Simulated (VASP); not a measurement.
# SnO2 (Fm-3m) in VASP: settings compared, part 2 of 2

VASP 6.6.1. The steps go on from the part before.

### 3 Relaxation of cell and atoms, RPBE+D4

INCAR

```
PREC     = Accurate       # precision mode
ENCUT    = 600            # plane-wave cutoff, eV
EDIFF    = 1E-6           # SCF threshold, eV
ISMEAR   = -1             # smearing method
SIGMA    = 0.05           # smearing width, eV
LREAL    = F              # projectors in reciprocal space
LASPH    = T              # aspherical terms in the spheres
NELM     = 80             # most SCF steps
ALGO     = Normal         # electronic algorithm
ISIF     = 3              # what is computed and relaxed
LWAVE    = F              # write WAVECAR
LCHARG   = F              # write CHGCAR
GGA      = RP             # functional
IVDW     = 13             # dispersion correction
IBRION   = 2              # ionic algorithm
NSW      = 60             # ionic steps
EDIFFG   = -0.01          # ionic threshold
```

KPOINTS

```
Automatic mesh
0
Gamma
  9 9 9
```

POSCAR

```
SnO2
1.0
    0.0000000000      2.5741500000      2.5741500000
    2.5741500000      0.0000000000      2.5741500000
    2.5741500000      2.5741500000      0.0000000000
Sn O
1 2
Direct
    0.0000000000      0.0000000000      0.0000000000
    0.7500000000      0.7500000000      0.7500000000
    0.2500000000      0.2500000000      0.2500000000
```

Potentials or basis: VASP PAW PBE potentials, release 64 (Sn_d, O).

On the command line:

```bash
> cat potpaw_PBE.64/Sn_d/POTCAR potpaw_PBE.64/O/POTCAR > POTCAR
> mpirun -np 1 vasp_std > vasp.out
```

OUTCAR:

```text
PREC = Accurate
   ENCUT = 600
   EDIFF = 1E-6
   ISMEAR = -1
   LREAL = F
   LASPH = T
   NELM = 80
   ISIF = 3
   GGA = RP
   IVDW = 13
   IBRION = 2
   NSW = 60
   EDIFFG = -0.01

 ion  position               nearest neighbor table
   1  0.000  0.000  0.000-   2 2.23   3 2.23   2 2.23   2 2.23   2 2.23   3 2.23   3 2.23   3 2.23

   2  0.750  0.750  0.750-   1 2.23   1 2.23   1 2.23   1 2.23
   3  0.250  0.250  0.250-   1 2.23   1 2.23   1 2.23   1 2.23

  LATTYP: Found a face centered cubic cell.
 ALAT       =     5.1483000000

  Lattice vectors:

 A1 = (   0.0000000000,   2.5741500000,   2.5741500000)
 A2 = (   2.5741500000,   0.0000000000,   2.5741500000)
 A3 = (   2.5741500000,   2.5741500000,   0.0000000000)

Analysis of symmetry for initial positions (statically):
=====================================================================
 Subroutine PRICEL returns:
 Original cell was already a primitive cell.

 Routine SETGRP: Setting up the symmetry group for a
 face centered cubic supercell.

 Subroutine GETGRP returns: Found 48 space group operations
 (whereof 48 operations were pure point group operations)
 out of a pool of 48 trial point group operations.

The static configuration has the point symmetry O_h .

Analysis of symmetry for dynamics (positions and initial velocities):
=====================================================================
 Subroutine PRICEL returns:
 Original cell was already a primitive cell.

 Routine SETGRP: Setting up the symmetry group for a
 face centered cubic supercell.

 Subroutine GETGRP returns: Found 48 space group operations
 (whereof 48 operations were pure point group operations)
 out of a pool of 48 trial point group operations.

The dynamic configuration has the point symmetry O_h .

 Subroutine INISYM returns: Found 48 space group operations
 (whereof 48 operations are pure point group operations),
 and found     1 'primitive' translations

----------------------------------------------------------------------------------------

                                     Primitive cell

  volume of cell :      34.1139

  direct lattice vectors                    reciprocal lattice vectors
     0.000000000  2.574150000  2.574150000    -0.194238875  0.194238875  0.194238875
     2.574150000  0.000000000  2.574150000     0.194238875 -0.194238875  0.194238875
     2.574150000  2.574150000  0.000000000     0.194238875  0.194238875 -0.194238875

  length of vectors
     3.640397842  3.640397842  3.640397842     0.336431600  0.336431600  0.336431600

  position of ions in fractional coordinates (direct lattice)
     0.000000000  0.000000000  0.000000000
     0.750000000  0.750000000  0.750000000
     0.250000000  0.250000000  0.250000000

  ion indices of the primitive-cell ions
   primitive index   ion index
                 1           1
                 2           2
                 3           3

----------------------------------------------------------------------------------------

 KPOINTS: Automatic mesh

Automatic generation of k-mesh.
 Grid dimensions read from file:
 generate k-points for:    9    9    9

 Generating k-lattice:

  Cartesian coordinates                     Fractional coordinates (reciprocal lattice)
    -0.021582097  0.021582097  0.021582097     0.111111111  0.000000000  0.000000000
     0.021582097 -0.021582097  0.021582097     0.000000000  0.111111111  0.000000000
     0.021582097  0.021582097 -0.021582097     0.000000000  0.000000000  0.111111111

  Length of vectors
     0.037381289  0.037381289  0.037381289

  Shift w.r.t. Gamma in fractional coordinates (k-lattice)
     0.000000000  0.000000000  0.000000000

 Subroutine IBZKPT returns following result:
 ===========================================

 Found     35 irreducible k-points:

 Following reciprocal coordinates:
            Coordinates               Weight
  0.000000  0.000000  0.000000      1.000000
  0.111111  0.000000  0.000000      8.000000
  0.222222  0.000000  0.000000      8.000000
  0.333333  0.000000  0.000000      8.000000
  0.444444  0.000000  0.000000      8.000000
  0.111111  0.111111  0.000000      6.000000
[... 16 lines left out ...]
 -0.333333  0.333333  0.000000     12.000000
  0.444444  0.444444  0.000000      6.000000
 [... further k-points ...]
   k-points           NKPTS =     35   k-points in BZ     NKDIM =     35   number of bands    NBANDS=     17
   number of dos      NEDOS =    301   number of ions     NIONS =      3
   total plane-waves  NPLWV =  27000
   dimension x,y,z NGX =    30 NGY =   30 NGZ =   30
   dimension x,y,z NGXF=    60 NGYF=   60 NGZF=   60
   ions per type =               1   2
   NGX,Y,Z   is equivalent  to a cutoff of  13.70, 13.70, 13.70 a.u.
   NGXF,Y,Z  is equivalent  to a cutoff of  27.40, 27.40, 27.40 a.u.
 SYSTEM =  unknown system
   PREC   = accura    normal or accurate (medium, high low for compatibility)
   ISTART =      0    job   : 0-new  1-cont  2-samecut
   ICHARG =      2    charge: 1-file 2-atom 10-const
   ISPIN  =      1    spin polarized calculation?
   LNONCOLLINEAR =      F non collinear calculations
   LSORBIT =      F    spin-orbit coupling
   LASPH  =      T    aspherical Exc in radial PAW
   ENCUT  =  600.0 eV  44.10 Ry    6.64 a.u.   7.27  7.27  7.27*2*pi/ulx,y,z
   NELM   =     80;   NELMIN=  2; NELMDL= -5     # of ELM steps
   EDIFF  = 0.1E-05   stopping-criterion for ELM
   LREAL  =      F    real-space projection
   EDIFFG = -.1E-01   stopping-criterion for IOM
   NSW    =     60    number of steps for IOM
   IBRION =      2    ionic relax: 0-MD 1-quasi-New 2-CG
   NFREE  =      1    steps in history (QN), initial steepest desc. (CG)
   ISIF   =      3    stress and relaxation
   ISYM   =      2    0-nonsym 1-usesym 2-fastsym
   POTIM  = 0.5000    time-step for ionic-motion
   TEBEG  =    0.0;   TEEND  =   0.0 temperature during run
   PSTRESS=    0.0 pullay stress
   NELECT =      26.0000    total number of electrons
   NUPDOWN=      -1.0000    fix difference up-down
   EMIN   =  10.00;   EMAX   =-10.00  energy-range for DOS
   EFERMI =   0.00;   METHOD = LEGACY
   ISMEAR =    -1;   SIGMA  =   0.05  broadening in eV -4-tet -1-fermi 0-gaus
   EFERMI_NEDOS =   21; number of points for ismear=-14 and -15
   IALGO  =     38    algorithm
   IMIX   =      4    mixing-type and parameters
     AMIX     =   0.40;   BMIX     =  1.00
     AMIX_MAG =   1.60;   BMIX_MAG =  1.00
  volume/ion in A,a.u.               =      11.37        76.74
  Fermi-wavevector in a.u.,A,eV,Ry     =   1.495393  2.825884 30.425363  2.236201
  Thomas-Fermi vector in A             =   2.607544
   LORBIT       =      0    0 simple, 1 ext, 2 COOP (PROOUT), +10 PAW based schemes
   GGA     = RP    functional components
   LHFCALC =     F    Hartree Fock is set to
   AEXX    =    0.0000 exact exchange contribution
   IVDW    =    13    specifies the selected vdW correction
   LEPSILON=     F    determine dielectric tensor
   LRPA    =     F    only Hartree local field effects (RPA)
 conjugate gradient relaxation of ions
 non-spin polarized calculation
  energy-cutoff  :      600.00
  volume of cell :       34.11
 maximum number of plane-waves:      1155
 NGX is ok and might be reduce to    30
   NGX = 15   NGY = 15   NGZ = 15

--------------------------------------- Ionic step        1  -------------------------------------------

 number of electron      25.9999996 magnetization

 Free energy of the ion-electron system (eV)
  ---------------------------------------------------
  ext. energy  EPLUGINS =         0.00000000
  ---------------------------------------------------
  free energy    TOTEN  =       -16.69135633 eV

  energy without entropy =      -16.69057448  energy(sigma->0) =      -16.69096541

------------------------ aborting loop because EDIFF is reached ----------------------------------------

  DFT-D4 for vdW energy calculation

  Edisp (eV):   -1.73366
[... 73 lines left out ...]
--------------------------------------- Ionic step        3  -------------------------------------------

 number of electron      25.9999998 magnetization

 Free energy of the ion-electron system (eV)
  ---------------------------------------------------
  ext. energy  EPLUGINS =         0.00000000
  ---------------------------------------------------
  free energy    TOTEN  =       -16.66674625 eV

  energy without entropy =      -16.66604471  energy(sigma->0) =      -16.66639548

 E-fermi :   7.9149     XC(G=0): -11.5460

 val. band max:        7.8529539804   @ k =   0.0000   0.0000   0.0000
 cond. band min:       9.0204977326   @ k =   0.1111   0.0000   0.0000
 fundamental gap:      1.1675437522
 Fermi energy:         7.9148776242

 k-point     1 :       0.0000    0.0000    0.0000
  band No.  band energies     occupation
      1     -12.8611      2.00000
      2     -12.8611      2.00000
      3     -12.8611      2.00000
      4     -12.7316      2.00000
      5     -12.7316      2.00000
      6     -11.7587      2.00000
[... 457 lines left out ...]
      4     -12.7142      2.00000
      5     -12.6914      2.00000
      6     -10.1573      2.00000
[... 9 lines left out ...]
     16      18.1486      0.00000
     17      19.7262      0.00000

 [... further k-points ...]

------------------------ aborting loop because EDIFF is reached ----------------------------------------

  DFT-D4 for vdW energy calculation

  Edisp (eV):   -1.76572
[... 26 lines left out ...]
  FREE ENERGIE OF THE ION-ELECTRON SYSTEM (eV)
  ---------------------------------------------------
  free  energy   TOTEN  =       -18.4324685204 eV

  energy  without entropy=      -18.4317669771  energy(sigma->0) =      -18.43211775

 reached required accuracy - stopping structural energy minimisation
```

It took 51 s on 1 thread of Intel Xeon Platinum 8375C at 2.90GHz (Ice Lake), shared host; peak memory 0.19 GiB.

Results:

- Free energy: -18.4325 eV
- Relaxed volume: 11.15 Å³/atom
- Relaxed cell: a = 3.617 Å, b = 3.617 Å, c = 3.617 Å, α = 60.00°, β = 60.00°, γ = 60.00°
- Space group after relaxing (to 0.05 Å): Fm-3m (No. 225)
- Energy gained by relaxing: 2.5 meV/atom
- Ionic steps: 3
- Pressure after relaxing: 0.0 GPa
- Dispersion energy per atom: -0.589 eV

The path:
| step | energy change (eV) | largest force (eV/Å) | pressure (GPa) | volume (Å³) |
| --- | --- | --- | --- | --- |
| 1 | 0.0000 | 0.0000 | -3.51 | 34.11 |
| 2 | -0.0019 | 0.0000 | 3.29 | 32.90 |
| 3 | -0.0075 | 0.0000 | 0.00 | 33.45 |

Final structure:
```
CELL_PARAMETERS angstrom
0.00000 2.55739 2.55739
2.55739 0.00000 2.55739
2.55739 2.55739 0.00000
ATOMIC_POSITIONS crystal
Sn 0.00000 0.00000 0.00000
O 0.75000 0.75000 0.75000
O 0.25000 0.25000 0.25000
```

Caveat: the PAW data sets were made with another functional, which shifts forces and pressure a little; spin-orbit coupling is left out, which moves the levels of the heavy elements; pairwise dispersion overbinds metals, which lowers pressure and volume.
